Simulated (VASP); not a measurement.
# Te2Mo (Pmn2_1) in VASP: single point with PBEsol

Aim: the single point of Te2Mo with PBEsol.

All numbers are computed with VASP 6.6.1; they aren't measurements. Logs are shortened: lines on timing, memory, paths and dates and some standing lists are left out, and cuts for length are marked.

**1. The cell of the first run**

The structure is orthorhombic, space group Pmn2_1 (No. 31). The conventional cell has a = 3.451 Å, b = 6.321 Å, c = 13.652 Å, α = 90.00°, β = 90.00°, γ = 90.00°. Te (site symmetry m) has 3 Mo at 2.78 to 2.80 Å and 10 Te at 3.44 to 3.80 Å within 3.8 Å. Within 3.9 Å of Te (site symmetry m) lie 3 Mo at 2.69 Å and 9 Te at 3.45 to 3.88 Å. Within 3.8 Å of Te (site symmetry m) lie 3 Mo at 2.78 to 2.80 Å and 10 Te at 3.44 to 3.79 Å. Te (site symmetry m) has 3 Mo at 2.69 to 2.70 Å and 9 Te at 3.45 to 3.88 Å within 3.9 Å. Mo (site symmetry m) has 6 Te at 2.69 to 2.80 Å and 4 Mo at 2.87 to 3.45 Å within 3.5 Å. Mo (site symmetry m) has 6 Te at 2.69 to 2.80 Å and 4 Mo at 2.87 to 3.45 Å within 3.5 Å.

**2. Single point, PBEsol**

Input file INCAR:

```
SYSTEM = Te2Mo
ALGO = Normal
EDIFF = 1E-6
ENCUT = 500
GGA = PS
GGA_COMPAT = .FALSE.
ISIF = 2
ISMEAR = 0
LASPH = .TRUE.
LCHARG = .FALSE.
LREAL = .FALSE.
LWAVE = .FALSE.
NBANDS = 64
NELM = 120
PREC = Accurate
SIGMA = 0.1
```

Input file KPOINTS:

```
k-points
0
G
  10 6 4
  0 0 0
```

Input file POSCAR:

```
Te2Mo
1.0
    3.4506106428      0.0000000000      0.0000000000
    0.0000000000      6.3207228177      0.0000000000
    0.0000000000      0.0000000000     13.6518644487
Te Mo
8 4
Direct
    0.5000000000      0.7110214467      0.9034320677
    0.0000000000      0.2889785533      0.4034320677
    0.0000000000      0.6429404426      0.6577905748
    0.5000000000      0.3570595574      0.1577905748
    0.5000000000      0.1467667239      0.6110148914
    0.0000000000      0.8532332761      0.1110148914
    0.0000000000      0.2048517932      0.8571244811
    0.5000000000      0.7951482068      0.3571244811
    0.0000000000      0.4627238550      0.0145925804
    0.5000000000      0.5372761450      0.5145925804
    0.5000000000      0.1015212694      0.0002454046
    0.0000000000      0.8984787306      0.5002454046
```

Potentials or basis: VASP PAW PBE potentials, release 64 (Te, Mo_sv).

Started as:

```bash
$ cat potpaw_PBE.64/Te/POTCAR potpaw_PBE.64/Mo_sv/POTCAR > POTCAR
$ mpirun -np 1 vasp_std > vasp.out
```

OUTCAR:

```text
SYSTEM = Te2Mo
   EDIFF = 1E-6
   ENCUT = 500
   GGA = PS
   ISIF = 2
   ISMEAR = 0
   LASPH = .TRUE.
   LREAL = .FALSE.
   NELM = 120
   PREC = Accurate

 ion  position               nearest neighbor table
   1  0.500  0.711  0.903-   9 2.78   9 2.78  11 2.80   6 3.44   6 3.44   7 3.62   7 3.62
   2  0.000  0.289  0.403-  10 2.78  10 2.78  12 2.80   5 3.44   5 3.44   8 3.62   8 3.62
   3  0.000  0.643  0.658-  12 2.69  10 2.69  10 2.69   5 3.64   5 3.64   5 3.68   5 3.68
   4  0.500  0.357  0.158-  11 2.69   9 2.69   9 2.69   6 3.64   6 3.64   6 3.68   6 3.68
   5  0.500  0.147  0.611-  12 2.78  12 2.78  10 2.80   2 3.44   2 3.44   3 3.64   3 3.64   3 3.68
                             3 3.68
   6  0.000  0.853  0.111-  11 2.78  11 2.78   9 2.80   1 3.44   1 3.44   4 3.64   4 3.64   4 3.68
                             4 3.68
   7  0.000  0.205  0.857-  11 2.69  11 2.69   9 2.70   1 3.62   1 3.62
   8  0.500  0.795  0.357-  12 2.69  12 2.69  10 2.70   2 3.62   2 3.62
   9  0.000  0.463  0.015-   4 2.69   4 2.69   7 2.70   1 2.78   1 2.78   6 2.80  11 2.87  11 2.87

  10  0.500  0.537  0.515-   3 2.69   3 2.69   8 2.70   2 2.78   2 2.78   5 2.80  12 2.87  12 2.87

  11  0.500  0.102  0.000-   7 2.69   7 2.69   4 2.69   6 2.78   6 2.78   1 2.80   9 2.87   9 2.87

  12  0.000  0.898  0.500-   8 2.69   8 2.69   3 2.69   5 2.78   5 2.78   2 2.80  10 2.87  10 2.87

  LATTYP: Found a simple orthorhombic cell.
 ALAT       =     3.4506106428
 B/A-ratio  =     1.8317693510
 C/A-ratio  =     3.9563618912

  Lattice vectors:

 A1 = (   3.4506106428,   0.0000000000,   0.0000000000)
 A2 = (   0.0000000000,   6.3207228177,   0.0000000000)
 A3 = (   0.0000000000,   0.0000000000,  13.6518644487)

Analysis of symmetry for initial positions (statically):
=====================================================================
 Subroutine PRICEL returns:
 Original cell was already a primitive cell.

 Routine SETGRP: Setting up the symmetry group for a
 simple orthorhombic supercell.

 Subroutine GETGRP returns: Found  4 space group operations
 (whereof  2 operations were pure point group operations)
 out of a pool of  8 trial point group operations.

The static configuration has the point symmetry C_1h.
 The point group associated with its full space group is C_2v.

Analysis of symmetry for dynamics (positions and initial velocities):
=====================================================================
 Subroutine PRICEL returns:
 Original cell was already a primitive cell.

 Routine SETGRP: Setting up the symmetry group for a
 simple orthorhombic supercell.
[... 134 lines left out ...]
   POTIM  = 0.5000    time-step for ionic-motion
   TEBEG  =    0.0;   TEEND  =   0.0 temperature during run
   PSTRESS=    0.0 pullay stress
   NELECT =     104.0000    total number of electrons
   NUPDOWN=      -1.0000    fix difference up-down
   EMIN   =  10.00;   EMAX   =-10.00  energy-range for DOS
   EFERMI =   0.00;   METHOD = LEGACY
   ISMEAR =     0;   SIGMA  =   0.10  broadening in eV -4-tet -1-fermi 0-gaus
   EFERMI_NEDOS =   21; number of points for ismear=-14 and -15
   IALGO  =     38    algorithm
   IMIX   =      4    mixing-type and parameters
     AMIX     =   0.40;   BMIX     =  1.00
     AMIX_MAG =   1.60;   BMIX_MAG =  1.00
  volume/ion in A,a.u.               =      24.81       167.44
  Fermi-wavevector in a.u.,A,eV,Ry     =   1.152925  2.178712 18.085354  1.329236
  Thomas-Fermi vector in A             =   2.289573
   LORBIT       =      0    0 simple, 1 ext, 2 COOP (PROOUT), +10 PAW based schemes
   GGA     = PS    functional components
   LHFCALC =     F    Hartree Fock is set to
   AEXX    =    0.0000 exact exchange contribution
   IVDW    =     0    specifies the selected vdW correction
   LEPSILON=     F    determine dielectric tensor
   LRPA    =     F    only Hartree local field effects (RPA)
 non-spin polarized calculation
 Gauss-broadening in eV      SIGMA  =   0.10
  energy-cutoff  :      500.00
  volume of cell :      297.75
 maximum number of plane-waves:      7592
 NGX is ok and might be reduce to    28
   NGX = 13   NGY = 23   NGZ = 49

 number of electron     103.9999990 magnetization

 Free energy of the ion-electron system (eV)
  ---------------------------------------------------
  ext. energy  EPLUGINS =         0.00000000
  ---------------------------------------------------
  free energy    TOTEN  =       -78.57108974 eV

  energy without entropy =      -78.55039509  energy(sigma->0) =      -78.56074241

 E-fermi :   8.4150     XC(G=0): -10.6042

 val. band max:        8.4142156119   @ k =   0.0000   0.0000   0.5000
 cond. band min:       8.4228500453   @ k =   0.0000   0.3333   0.0000
 fundamental gap:      0.0086344334
 Fermi energy:         8.4149734027

 k-point     1 :       0.0000    0.0000    0.0000
  band No.  band energies     occupation
      1     -52.5978      2.00000
      2     -52.5978      2.00000
      3     -52.5325      2.00000
      4     -52.5325      2.00000
      5     -26.9046      2.00000
      6     -26.9046      2.00000
[... 1597 lines left out ...]
     63      10.6089      0.00000
     64      10.6089      0.00000

 [... further k-points ...]
[... 5 lines left out ...]
  --------------------------------------------------------------------------------------
  -------------------------------------------------------------------------------------
  Total        0.1706382      0.2273110      0.2112550      0.0000000      0.0000000      0.0000000
  in kB        0.9181891      1.2231406      1.1367447      0.0000000      0.0000000      0.0000000
  external PRESSURE =       1.0926915 kB  Pullay stress =       0.0000000 kB

 VOLUME and BASIS-vectors are now :
 -----------------------------------------------------------------------------
  energy-cutoff  :      500.00
  volume of cell :      297.75
      direct lattice vectors                 reciprocal lattice vectors
     3.450610643  0.000000000  0.000000000     0.289803778  0.000000000  0.000000000
     0.000000000  6.320722818  0.000000000     0.000000000  0.158209754  0.000000000
     0.000000000  0.000000000 13.651864449     0.000000000  0.000000000  0.073250068

 POSITION                                       TOTAL-FORCE (eV/Angst)
 -----------------------------------------------------------------------------------
      1.72531      4.49417     12.33353         0.000000      0.000048     -0.019093
      0.00000      1.82655      5.50760         0.000000     -0.000048     -0.019093
      0.00000      4.06385      8.98007         0.000000      0.003885      0.028901
      1.72531      2.25687      2.15414         0.000000     -0.003885      0.028901
      1.72531      0.92767      8.34149         0.000000      0.000199      0.018237
      0.00000      5.39305      1.51556         0.000000     -0.000199      0.018237
      0.00000      1.29481     11.70135         0.000000      0.003124     -0.029019
      1.72531      5.02591      4.87542         0.000000     -0.003124     -0.029019
      0.00000      2.92475      0.19922         0.000000      0.008212     -0.007570
      1.72531      3.39597      7.02515         0.000000     -0.008212     -0.007570
      1.72531      0.64169      0.00335         0.000000     -0.008357      0.008544
      0.00000      5.67904      6.82928         0.000000      0.008357      0.008544
 -----------------------------------------------------------------------------------
    total drift:                                0.000000      0.000000     -0.000879

  FREE ENERGIE OF THE ION-ELECTRON SYSTEM (eV)
  ---------------------------------------------------
  free  energy   TOTEN  =       -78.5710897377 eV

  energy  without entropy=      -78.5503950903  energy(sigma->0) =      -78.56074241
```

stdout:

```text
POSCAR found type information on POSCAR TeMo
 POSCAR found :  2 types and      12 ions
 scaLAPACK will be used
 -----------------------------------------------------------------------------
|                                                                             |
|                                                                             |
|     You enforced a specific xc type in the INCAR file but a different       |
|     I HOPE YOU KNOW WHAT YOU ARE DOING!                                     |
|                                                                             |
 -----------------------------------------------------------------------------

 LDA part: xc-table for (Slater+PW92), standard interpolation
 POSCAR, INCAR and KPOINTS ok, starting setup
 FFT: planning ... GRIDC
 FFT: planning ... GRID_SOFT
 FFT: planning ... GRID
 WAVECAR not read
 entering main loop
```

Run time: 48 min. Hardware: 1 thread of Oxide Virtual Turin-like, shared host; peak memory 0.97 GiB.

What came out:

```yaml
Free_energy: -78.5711 eV
Pressure: 0.1 GPa
Largest_force: 0.029 eV/Å
Band_gap_on_the_k_mesh: zero (bands 52 and 53 overlap by 0.27 eV)
```

Forces on the atoms (eV/Å):
```
Te   0.000  0.000 -0.019
Te   0.000  0.000 -0.019
Te   0.000  0.004  0.029
Te   0.000 -0.004  0.029
Te   0.000  0.000  0.018
Te   0.000  0.000  0.018
Te   0.000  0.003 -0.029
Te   0.000 -0.003 -0.029
Mo   0.000  0.008 -0.008
Mo   0.000 -0.008 -0.008
Mo   0.000 -0.008  0.009
Mo   0.000  0.008  0.009
```

Levels at points of the mesh, in eV from the Fermi level:
```tsv
k point	band 48	band 49	band 50	band 51	band 52	band 53	band 54	band 55	band 56	band 57
(0.00, 0.00, 0.00)	-0.54	-0.48	-0.16	0.10	0.15	0.41	0.64	0.89	0.98	1.07
(0.50, 0.00, 0.00)	-1.81	-1.67	-1.67	-1.49	-1.49	0.97	0.97	1.12	1.12	1.20
(0.00, 0.50, 0.00)	-0.95	-0.93	-0.93	-0.67	-0.52	-0.11	-0.08	0.85	0.94	1.45
(0.50, 0.50, 0.00)	-1.92	-1.12	-1.12	-1.05	-1.05	0.99	0.99	1.01	1.01	1.77
(0.00, 0.00, 0.50)	-0.71	-0.05	-0.05	0.00	0.00	0.49	0.49	0.94	0.94	1.50
(0.50, 0.00, 0.50)	-1.78	-1.65	-1.65	-1.58	-1.58	0.96	0.96	1.11	1.11	1.25
(0.00, 0.50, 0.50)	-0.96	-0.93	-0.93	-0.52	-0.52	-0.06	-0.06	0.89	0.89	1.31
(0.50, 0.50, 0.50)	-1.91	-1.12	-1.12	-1.04	-1.04	0.95	0.95	1.03	1.03	1.62
```

Caveat: the PAW data sets were made with another functional, which shifts forces and pressure a little; spin-orbit coupling is left out, which moves the levels of the heavy elements.
